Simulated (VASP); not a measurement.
# SiNi2 (Pnma) in VASP: notebook

SiNi2 is run at these levels: revPBE+D3(BJ), PBE, RPBE; tasks: relaxation of cell and atoms, single point.

All numbers are computed with VASP 6.6.1; they aren't measurements. Logs are shortened: lines on timing, memory, paths and dates and some standing lists are left out, and cuts for length are marked.

## Step 1: The cell of the first run

It takes space group Pnma (No. 62, orthorhombic). Conventional cell: a = 4.990 Å, b = 3.720 Å, c = 7.030 Å, α = 90.00°, β = 90.00°, γ = 90.00°. Ni (site symmetry m) has 5 Si at 2.28 to 2.71 Å and 8 Ni at 2.53 to 2.71 Å within 3.0 Å. Ni (site symmetry m) has 5 Si at 2.34 to 2.57 Å and 8 Ni at 2.53 to 2.71 Å within 3.1 Å. Within 3.0 Å of Si (site symmetry m) lie 10 Ni at 2.28 to 2.71 Å.

## Step 2: Relaxation of cell and atoms, revPBE+D3(BJ), collinear spin, ferromagnetic start

INCAR

```
SYSTEM = SiNi2
  PREC = Accurate
  ENCUT = 600
  EDIFF = 1E-7
  ISMEAR = -1
  SIGMA = 0.05
  LREAL = .False.
  LASPH = .True.
  NELM = 150
  ALGO = Normal
  ISIF = 3
  LWAVE = .False.
  LCHARG = .False.
  ISPIN = 2
  MAGMOM = 1 1 1 1 1 1 1 1 0 0 0 0
  LORBIT = 11
  LMAXMIX = 4
  GGA = RE
  IVDW = 12
  IBRION = 2
  NSW = 60
  EDIFFG = -0.01
  KPAR = 4
```

KPOINTS

```
regular mesh
0
Gamma
  6 7 4
  0 0 0
```

POSCAR

```
SiNi2
1.0
    4.9900000000      0.0000000000      0.0000000000
    0.0000000000      3.7200000000      0.0000000000
    0.0000000000      0.0000000000      7.0300000000
Ni Si
8 4
Direct
    0.3250000000      0.7500000000      0.9370000000
    0.6750000000      0.2500000000      0.0630000000
    0.1750000000      0.2500000000      0.4370000000
    0.8250000000      0.7500000000      0.5630000000
    0.4580000000      0.7500000000      0.2970000000
    0.5420000000      0.2500000000      0.7030000000
    0.0420000000      0.2500000000      0.7970000000
    0.9580000000      0.7500000000      0.2030000000
    0.7860000000      0.7500000000      0.8860000000
    0.2140000000      0.2500000000      0.1140000000
    0.7140000000      0.2500000000      0.3860000000
    0.2860000000      0.7500000000      0.6140000000
```

Potentials or basis: VASP PAW PBE potentials, release 64 (Ni, Si).

Command:

```
$ cat potpaw_PBE.64/Ni/POTCAR potpaw_PBE.64/Si/POTCAR > POTCAR
$ mpirun -np 4 vasp_std > vasp.out
```

OUTCAR:

```text
SYSTEM = SiNi2
   PREC = Accurate
   ENCUT = 600
   EDIFF = 1E-7
   ISMEAR = -1
   LREAL = .False.
   LASPH = .True.
   NELM = 150
   ISIF = 3
   ISPIN = 2
   LORBIT = 11
   GGA = RE
   IVDW = 12
   IBRION = 2
   NSW = 60
   EDIFFG = -0.01
 IVDW          = 12

 ion  position               nearest neighbor table
   1  0.325  0.750  0.937-  12 2.28  10 2.31  10 2.31   9 2.33   7 2.53   7 2.53   5 2.62   8 2.62
                             2 2.70   2 2.70   6 2.71   6 2.71   9 2.71
   2  0.675  0.250  0.063-  11 2.28   9 2.31   9 2.31  10 2.33   8 2.53   8 2.53   6 2.62   7 2.62
                             1 2.70   1 2.70   5 2.71   5 2.71  10 2.71
   3  0.175  0.250  0.437-  10 2.28  12 2.31  12 2.31  11 2.33   5 2.53   5 2.53   7 2.62   6 2.62
                             4 2.70   4 2.70   8 2.71   8 2.71  11 2.71
   4  0.825  0.750  0.563-   9 2.28  11 2.31  11 2.31  12 2.33   6 2.53   6 2.53   8 2.62   5 2.62
                             3 2.70   3 2.70   7 2.71   7 2.71  12 2.71
   5  0.458  0.750  0.297-  11 2.34  11 2.34  12 2.39   3 2.53   3 2.53  10 2.57  10 2.57   8 2.58
                             8 2.58   1 2.62   4 2.62   2 2.71   2 2.71
   6  0.542  0.250  0.703-  12 2.34  12 2.34  11 2.39   4 2.53   4 2.53   9 2.57   9 2.57   7 2.58
                             7 2.58   2 2.62   3 2.62   1 2.71   1 2.71
   7  0.042  0.250  0.797-   9 2.34   9 2.34  10 2.39   1 2.53   1 2.53  12 2.57  12 2.57   6 2.58
                             6 2.58   3 2.62   2 2.62   4 2.71   4 2.71
   8  0.958  0.750  0.203-  10 2.34  10 2.34   9 2.39   2 2.53   2 2.53  11 2.57  11 2.57   5 2.58
                             5 2.58   4 2.62   1 2.62   3 2.71   3 2.71
   9  0.786  0.750  0.886-   4 2.28   2 2.31   2 2.31   1 2.33   7 2.34   7 2.34   8 2.39   6 2.57
                             6 2.57   1 2.71  12 3.14  12 3.14
  10  0.214  0.250  0.114-   3 2.28   1 2.31   1 2.31   2 2.33   8 2.34   8 2.34   7 2.39   5 2.57
                             5 2.57   2 2.71  11 3.14  11 3.14
  11  0.714  0.250  0.386-   2 2.28   4 2.31   4 2.31   3 2.33   5 2.34   5 2.34   6 2.39   8 2.57
                             8 2.57   3 2.71  10 3.14  10 3.14
  12  0.286  0.750  0.614-   1 2.28   3 2.31   3 2.31   4 2.33   6 2.34   6 2.34   5 2.39   7 2.57
                             7 2.57   4 2.71   9 3.14   9 3.14

  LATTYP: Found a simple orthorhombic cell.
 ALAT       =     3.7200000000
 B/A-ratio  =     1.3413978495
 C/A-ratio  =     1.8897849462

  Lattice vectors:

 A1 = (   0.0000000000,  -3.7200000000,   0.0000000000)
 A2 = (   4.9900000000,   0.0000000000,   0.0000000000)
 A3 = (   0.0000000000,   0.0000000000,   7.0300000000)

Analysis of symmetry for initial positions (statically):
=====================================================================
 Subroutine PRICEL returns:
 Original cell was already a primitive cell.

 Routine SETGRP: Setting up the symmetry group for a
 simple orthorhombic supercell.

 Subroutine GETGRP returns: Found  8 space group operations
 (whereof  2 operations were pure point group operations)
 out of a pool of  8 trial point group operations.

The static configuration has the point symmetry S_2 .
 The point group associated with its full space group is D_2h.

Analysis of symmetry for dynamics (positions and initial velocities):
=====================================================================
 Subroutine PRICEL returns:
 Original cell was already a primitive cell.

 Routine SETGRP: Setting up the symmetry group for a
 simple orthorhombic supercell.

 Subroutine GETGRP returns: Found  8 space group operations
 (whereof  2 operations were pure point group operations)
 out of a pool of  8 trial point group operations.

The dynamic configuration has the point symmetry S_2 .
 The point group associated with its full space group is D_2h.

Analysis of structural, dynamic, and magnetic symmetry:
=====================================================================
 Subroutine PRICEL returns:
 Original cell was already a primitive cell.

 Routine SETGRP: Setting up the symmetry group for a
 simple orthorhombic supercell.

 Subroutine GETGRP returns: Found  8 space group operations
 (whereof  2 operations were pure point group operations)
 out of a pool of  8 trial point group operations.

The overall configuration has the point symmetry S_2 .
 The point group associated with its full space group is D_2h.

 Subroutine INISYM returns: Found  8 space group operations
 (whereof  2 operations are pure point group operations),
 and found     1 'primitive' translations

----------------------------------------------------------------------------------------

                                     Primitive cell

  volume of cell :     130.4965

  direct lattice vectors                    reciprocal lattice vectors
     4.990000000  0.000000000  0.000000000     0.200400802  0.000000000  0.000000000
     0.000000000  3.720000000  0.000000000     0.000000000  0.268817204  0.000000000
[... 98 lines left out ...]
   ICHARG =      2    charge: 1-file 2-atom 10-const
   ISPIN  =      2    spin polarized calculation?
   LNONCOLLINEAR =      F non collinear calculations
   LSORBIT =      F    spin-orbit coupling
   LASPH  =      T    aspherical Exc in radial PAW
   ENCUT  =  600.0 eV  44.10 Ry    6.64 a.u.   9.97  7.43 14.04*2*pi/ulx,y,z
   NELM   =    150;   NELMIN=  2; NELMDL= -5     # of ELM steps
   EDIFF  = 0.1E-06   stopping-criterion for ELM
   LREAL  =      F    real-space projection
   EDIFFG = -.1E-01   stopping-criterion for IOM
   NSW    =     60    number of steps for IOM
   IBRION =      2    ionic relax: 0-MD 1-quasi-New 2-CG
   NFREE  =      1    steps in history (QN), initial steepest desc. (CG)
   ISIF   =      3    stress and relaxation
   ISYM   =      2    0-nonsym 1-usesym 2-fastsym
   POTIM  = 0.5000    time-step for ionic-motion
   TEBEG  =    0.0;   TEEND  =   0.0 temperature during run
   PSTRESS=    0.0 pullay stress
   NELECT =      96.0000    total number of electrons
   NUPDOWN=      -1.0000    fix difference up-down
   EMIN   =  10.00;   EMAX   =-10.00  energy-range for DOS
   EFERMI =   0.00;   METHOD = LEGACY
   ISMEAR =    -1;   SIGMA  =   0.05  broadening in eV -4-tet -1-fermi 0-gaus
   EFERMI_NEDOS =   21; number of points for ismear=-14 and -15
   IALGO  =     38    algorithm
   IMIX   =      4    mixing-type and parameters
     AMIX     =   0.40;   BMIX     =  1.00
     AMIX_MAG =   1.60;   BMIX_MAG =  1.00
  volume/ion in A,a.u.               =      10.87        73.39
  Fermi-wavevector in a.u.,A,eV,Ry     =   1.477857  2.792744 29.715943  2.184060
  Thomas-Fermi vector in A             =   2.592209
   LORBIT       =     11    0 simple, 1 ext, 2 COOP (PROOUT), +10 PAW based schemes
   GGA     = RE    functional components
   LHFCALC =     F    Hartree Fock is set to
   AEXX    =    0.0000 exact exchange contribution
   IVDW    =    12    specifies the selected vdW correction
   LEPSILON=     F    determine dielectric tensor
   LRPA    =     F    only Hartree local field effects (RPA)
 conjugate gradient relaxation of ions
 spin polarized calculation
  energy-cutoff  :      600.00
  volume of cell :      130.50
 maximum number of plane-waves:      4377
 NGX is ok and might be reduce to    40

--------------------------------------- Ionic step        1  -------------------------------------------

 number of electron      95.9999968 magnetization       0.0000030

 number of electron      95.9999968 magnetization      -0.0000186

 Free energy of the ion-electron system (eV)
  ---------------------------------------------------
  ext. energy  EPLUGINS =         0.00000000
  ---------------------------------------------------
  free energy    TOTEN  =       -67.65062840 eV

  energy without entropy =      -67.59991412  energy(sigma->0) =      -67.62527126

------------------------ aborting loop because EDIFF is reached ----------------------------------------

 Edisp (eV)  -11.59554

 E8    (eV) :    -8.0328
[... 139 lines left out ...]
  FREE ENERGIE OF THE ION-ELECTRON SYSTEM (eV)
  ---------------------------------------------------
  free  energy   TOTEN  =       -79.3919341585 eV

  energy  without entropy=      -79.3431958601  energy(sigma->0) =      -79.36756501

[... ionic steps 4 to 11 ...]

--------------------------------------- Ionic step       12  -------------------------------------------

 number of electron      95.9999987 magnetization      -0.0000000

 number of electron      95.9999987 magnetization       0.0000000
[... 101 lines left out ...]
 number of electron      95.9999987 magnetization      -0.0000001

 number of electron      95.9999987 magnetization       0.0000001

 Free energy of the ion-electron system (eV)
  ---------------------------------------------------
  ext. energy  EPLUGINS =         0.00000000
  ---------------------------------------------------
  free energy    TOTEN  =       -67.31008672 eV

  energy without entropy =      -67.26386068  energy(sigma->0) =      -67.28697370

 E-fermi :  11.9824     XC(G=0): -13.1293

 val. band max:       11.9802537970   @ k =   0.3333   0.4286   0.2500
 cond. band min:      11.9939046409   @ k =   0.3333   0.4286   0.0000
 fundamental gap:      0.0136508439
 Fermi energy:        11.9824137740

 spin component 1

 k-point     1 :       0.0000    0.0000    0.0000
  band No.  band energies     occupation
      1      -1.0978      1.00000
      2       1.5232      1.00000
      3       1.6583      1.00000
      4       3.7072      1.00000
      5       5.1354      1.00000
      6       5.5805      1.00000
[... 1501 lines left out ...]
     59      17.4635      0.00000
     60      17.4635      0.00000

 [... further k-points ...]

 spin component 2

 k-point     1 :       0.0000    0.0000    0.0000
  band No.  band energies     occupation
      1      -1.0978      1.00000
      2       1.5232      1.00000
      3       1.6583      1.00000
      4       3.7072      1.00000
      5       5.1354      1.00000
      6       5.5805      1.00000
[... 1501 lines left out ...]
     59      17.4635      0.00000
     60      17.4635      0.00000

 [... further k-points ...]

 [bands above 60 left out]

------------------------ aborting loop because EDIFF is reached ----------------------------------------

 Edisp (eV)  -12.12433

 E8    (eV) :    -8.4021
[... 35 lines left out ...]
  FREE ENERGIE OF THE ION-ELECTRON SYSTEM (eV)
  ---------------------------------------------------
  free  energy   TOTEN  =       -79.4344195383 eV

  energy  without entropy=      -79.3881934928  energy(sigma->0) =      -79.41130652

 reached required accuracy - stopping structural energy minimisation

 total charge

# of ion       s       p       d       tot
------------------------------------------
    1        0.497   0.641   8.502   9.640
    2        0.497   0.641   8.502   9.640
    3        0.497   0.641   8.502   9.640
    4        0.497   0.641   8.502   9.640
    5        0.468   0.605   8.486   9.559
    6        0.468   0.605   8.486   9.559
    7        0.468   0.605   8.486   9.559
    8        0.468   0.605   8.486   9.559
    9        0.729   0.917   0.000   1.646
   10        0.729   0.917   0.000   1.646
   11        0.729   0.917   0.000   1.646
   12        0.729   0.917   0.000   1.646
--------------------------------------------------
tot          6.778   8.652  67.953  83.383

 magnetization (x)

# of ion       s       p       d       tot
------------------------------------------
    1        0.000   0.000   0.000   0.000
    2        0.000   0.000   0.000   0.000
    3        0.000   0.000   0.000   0.000
    4        0.000   0.000   0.000   0.000
    5        0.000   0.000  -0.000  -0.000
    6        0.000   0.000  -0.000  -0.000
    7        0.000   0.000  -0.000  -0.000
    8        0.000   0.000  -0.000  -0.000
    9       -0.000  -0.000   0.000  -0.000
   10       -0.000  -0.000   0.000  -0.000
   11       -0.000  -0.000   0.000  -0.000
   12       -0.000  -0.000   0.000  -0.000
--------------------------------------------------
tot          0.000  -0.000   0.000   0.000
```

It took 48 min on 4 MPI ranks of Intel Xeon Platinum 8559C (Emerald Rapids), shared host; peak memory 0.76 GiB.

Results:

| Property | Result |
| --- | --- |
| Free energy | -79.4344 eV |
| Relaxed volume | 10.41 Å³/atom |
| Relaxed cell | a = 4.858 Å, b = 3.690 Å, c = 6.972 Å, α = 90.00°, β = 90.00°, γ = 90.00° |
| Space group after relaxing (to 0.1 Å) | Pnma (No. 62) |
| Energy gained by relaxing | 15.7 meV/atom |
| Ionic steps | 14 |
| Pressure after relaxing | -0.1 GPa |
| Largest force after relaxing | 0.008 eV/Å |
| Band gap on the k mesh | zero (filled and empty bands overlap) |
| Net moment | 0.00 μB per cell |
| Valence electrons inside the program's atomic spheres | Ni 9.64, 9.56 (each value once); Si 1.65 |
| Dispersion energy per atom | -1.010 eV |

Forces in eV/Å, atoms in the order of the input:
```
Ni   0.007  0.000 -0.004
Ni  -0.007  0.000  0.004
Ni  -0.007  0.000 -0.004
Ni   0.007  0.000  0.004
Ni   0.007  0.000  0.002
Ni  -0.007  0.000 -0.002
Ni  -0.007  0.000  0.002
Ni   0.007  0.000 -0.002
Si   0.004  0.000  0.002
Si  -0.004  0.000 -0.002
Si  -0.004  0.000  0.002
Si   0.004  0.000 -0.002
```

Step by step:
```
step  energy change (eV)  largest force (eV/Å)  pressure (GPa)  volume (Å³)
   1              0.0000                0.3712           -7.90       130.50
   2             -0.0121                0.2851            9.99       120.63
   3             -0.1458                0.2679            0.47       125.28
   4             -0.1658                0.1662            0.16       125.31
   5             -0.1687                0.2115            0.02       125.32
   6             -0.1770                0.1180           -0.22       125.36
   7             -0.1804                0.0826           -0.50       125.40
   8             -0.1853                0.0640            0.60       124.69
   9             -0.1853                0.0637            0.70       124.63
  10             -0.1869                0.0248           -0.45       125.14
  11             -0.1876                0.0342           -0.06       124.96
  12             -0.1881                0.0119            0.02       124.92
  13             -0.1882                0.0153            0.06       124.89
  14             -0.1882                0.0080           -0.07       124.97
```

Final structure:
```
Ni Si
1.0
     4.85793    0.00000    0.00000
     0.00000    3.68956    0.00000
     0.00000    0.00000    6.97223
Ni Si
8 4
Direct
  0.32771 0.75000 0.93965
  0.67229 0.25000 0.06035
  0.17229 0.25000 0.43965
  0.82771 0.75000 0.56035
  0.45573 0.75000 0.29051
  0.54427 0.25000 0.70949
  0.04427 0.25000 0.79051
  0.95573 0.75000 0.20949
  0.79530 0.75000 0.88733
  0.20470 0.25000 0.11267
  0.70470 0.25000 0.38733
  0.29530 0.75000 0.61267
```

Levels at points of the mesh, in eV from the Fermi level:
Spin up:
```
           k point  band 46  band 47  band 48  band 49  band 50  band 51
(0.00, 0.00, 0.00)    -0.97    -0.63    -0.11     0.78     0.99     1.70
(0.50, 0.00, 0.00)    -0.99     1.23     1.23     2.11     2.11     2.94
(0.00, 0.00, 0.50)    -1.08    -0.35    -0.35     0.18     0.18     1.40
(0.50, 0.00, 0.50)    -0.53     0.24     0.24     1.89     1.89     1.89
```
Spin down:
```tsv
k point	band 46	band 47	band 48	band 49	band 50	band 51
(0.00, 0.00, 0.00)	-0.97	-0.63	-0.11	0.78	0.99	1.70
(0.50, 0.00, 0.00)	-0.99	1.23	1.23	2.11	2.11	2.94
(0.00, 0.00, 0.50)	-1.08	-0.35	-0.35	0.18	0.18	1.40
(0.50, 0.00, 0.50)	-0.53	0.24	0.24	1.89	1.89	1.89
```

Caveat: the dispersion term is far too large for a dense solid, which distorts pressure and volume; the moments typed at the start vanished in this run; the PAW data sets were made with another functional, which shifts forces and pressure a little.

[end of part 1 of 2]

The gap in the log of VASP goes by the Fermi energy; the results here count the filled bands.